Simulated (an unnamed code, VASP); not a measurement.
## One calculation of Al2Cu, two programs

Contents of INCAR:

```
SYSTEM = Al2Cu
PREC     = Accurate       ! precision mode
ENCUT    = 520            ! plane-wave cutoff, eV
EDIFF    = 1E-6           ! SCF threshold, eV
ISMEAR   = 0              ! smearing method
SIGMA    = 0.15           ! smearing width, eV
LREAL    = .FALSE.        ! projectors in reciprocal space
LASPH    = .TRUE.         ! aspherical terms in the spheres
NELM     = 80             ! most SCF steps
ALGO     = Fast           ! electronic algorithm
ISIF     = 2              ! what is computed and relaxed
LWAVE    = .FALSE.        ! write WAVECAR
LCHARG   = .FALSE.        ! write CHGCAR
GGA      = PE             ! functional
NBANDS   = 16             ! bands
```

The input KPOINTS:

```
regular mesh
0
G
  16 16 16
  0 0 0
```

The input POSCAR:

```
Al2Cu
1.0
   -2.0446280232      2.1979751249      2.8912313231
    2.0446280232     -2.1979751249      2.8912313231
    2.0446280232      2.1979751249     -2.8912313231
Al Cu
2 1
Direct
    0.7500000000      0.2500000000      0.5000000000
    0.2500000000      0.7500000000      0.5000000000
    0.5000000000      0.5000000000      0.0000000000
```

Input for the unnamed code:

```yaml
crystal:
  lattice:
    - [-2.0446280232, 2.1979751249, 2.8912313231]
    - [2.0446280232, -2.1979751249, 2.8912313231]
    - [2.0446280232, 2.1979751249, -2.8912313231]
  atoms:
    - { symbol: Al, position: [0.75, 0.25, 0.5] }
    - { symbol: Al, position: [0.25, 0.75, 0.5] }
    - { symbol: Cu, position: [0.5, 0.5, 0.0] }
basis:
  ecutwfc: 420
kpoints:
  mp_grid: { grid: [16, 16, 16] }
hamiltonian:
  xc: pbe
scf:
  occupations: { method: gaussian, width: 0.15 }
output:
  forces: true
  stress: true
  eigenvalues: true
```

Change from the starting cell: strain +0.0750 x Voigt [0, 1, 0, 0, 0, 0], atoms carried along.

Alike in both runs: task single point; functional PBE; k mesh 16 × 16 × 16; occupations gaussian, width 0.15 eV; no spin polarisation.

```csv
,VASP,unnamed code
version,VASP 6.6.1,unnamed code
potentials or method,"VASP PAW PBE potentials, release 64 (Al, Cu)","scalar-relativistic, plane waves, PAW"
plane-wave cutoff (eV),520,420
valence electrons in the cell,17,25
```

The unnamed code gave:

* gap on the k mesh at the Fermi level (eV): none
* pressure (GPa): -5.3
* traceless stress, the component that is largest in VASP (GPa): -5.80
* rms of the force components (eV/Å): 0.106

**Question.** Which values does VASP return?

**Answer.** gap on the k mesh at the Fermi level (eV): none; pressure (GPa): -5.1; traceless stress, the component that is largest in VASP (GPa): -5.74; rms of the force components (eV/Å): 0.108.

Atom by atom the forces differ by 0.002 eV/Å (rms over components). A gap of «none» marks a metal or a gap that the smearing closes. With one functional, cell and mesh, what is left measures potentials, basis and numerics. VASP's potentials hold 17 valence electrons a cell and the unnamed code's 25, so a difference there can come from the potentials and not from the codes.

How long it took:

- unnamed code: 23 s of wall time on 1 thread of an Intel Xeon Platinum 8259CL (Skylake/Cascade Lake), started by `dft run input.yaml --threads 1 --pin off --max-ram 2560MiB --backend cpu --events-out ev --progress --plain --runs-dir out`.

Each run was timed once on a host shared with other jobs, which can slow it. A run may also have computed things that aren't shown. The unnamed code was a development build.
